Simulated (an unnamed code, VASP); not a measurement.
# One calculation of NaI, two programs

```
CELL_PARAMETERS angstrom
0.00000 3.23640 3.23640
3.23640 0.00000 3.23640
3.23640 3.23640 0.00000
ATOMIC_POSITIONS crystal
Na 0.00844 0.99443 0.99446
I 0.51094 0.49486 0.49629
```

Alike in both runs: task single point; functional LDA; k mesh 3 × 3 × 3; no spin polarisation.

```csv
,VASP,unnamed code
version,VASP 6.6.1,unnamed code
potentials or method,"VASP PAW LDA potentials, release 64 (Na_pv, I), cutoff 500 eV","plane waves, PAW"
occupations,"gaussian, width 0.01 eV",fixed
valence electrons in the cell,14,26
```

|  | VASP | unnamed code | unnamed code less VASP |
| --- | --- | --- | --- |
| pressure (GPa) | -1.3 | -1.3 | -0.02 |
| rms of the force components (eV/Å) | 0.007 | 0.007 | -0.0001 |

LDA's correlation is that of Perdew and Zunger in VASP and of Perdew and Wang (1992) in the unnamed code. Atom by atom the forces differ by 0.000 eV/Å (rms over components). VASP's potentials hold 14 valence electrons a cell and the unnamed code's 26, so a difference there can come from the potentials and not from the codes. The unnamed code's warnings: stress scf threshold loose.

The k mesh is coarse, so the values compare programs but aren't converged. Neither program's run includes spin-orbit coupling.
